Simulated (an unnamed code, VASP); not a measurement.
## IrRh5 in VASP and in the unnamed code

```
CELL_PARAMETERS angstrom
2.68404 0.00000 0.00000
0.00000 2.68404 0.00000
0.00000 0.00000 11.38742
ATOMIC_POSITIONS crystal
Ir 0.00000 0.00000 0.00000
Rh 0.00000 0.00000 0.66667
Rh 0.50000 0.50000 0.83333
Rh 0.50000 0.50000 0.16667
Rh 0.00000 0.00000 0.33333
Rh 0.50000 0.50000 0.50000
```

Alike in both runs: task single point; functional PBE; k mesh 6 × 6 × 2; occupations gaussian, width 0.1 eV; no spin polarisation.

|  | VASP | unnamed code |
| --- | --- | --- |
| version | VASP 6.6.1 | unnamed code |
| potentials or method | VASP PAW PBE potentials, release 64 (Ir, Rh_pv) | scalar-relativistic, plane waves, PAW |
| plane-wave cutoff (eV) | 520 | 420 |
| valence electrons in the cell | 84 | 102 |

```tsv
	VASP	unnamed code	unnamed code less VASP
gap on the k mesh at the Fermi level (eV)	none	none	-
pressure (GPa)	9.8	9.6	-0.14
traceless stress, the component that is largest in VASP (GPa)	-3.40	-3.40	+0.006
rms of the force components (eV/Å)	0.089	0.096	+0.0073
```

Atom by atom the forces differ by 0.010 eV/Å (rms over components). A gap of «none» marks a metal or a gap that the smearing closes. VASP's potentials hold 84 valence electrons a cell and the unnamed code's 102, so a difference there can come from the potentials and not from the codes.

The k mesh is coarse, so the values compare programs but aren't converged. Spin-orbit coupling is off throughout.

Cost of the runs:

- unnamed code: 3.6 s of wall time on 1 thread of an Intel Xeon Platinum 8488C (Sapphire Rapids), started by `dft run input.yaml --threads 1 --pin off --max-ram 2560MiB --backend cpu --events-out ev --progress --plain --runs-dir out`.

Each run was timed once on a shared host, so it is rough. A run may also have computed things that aren't shown. The unnamed code was a development build.
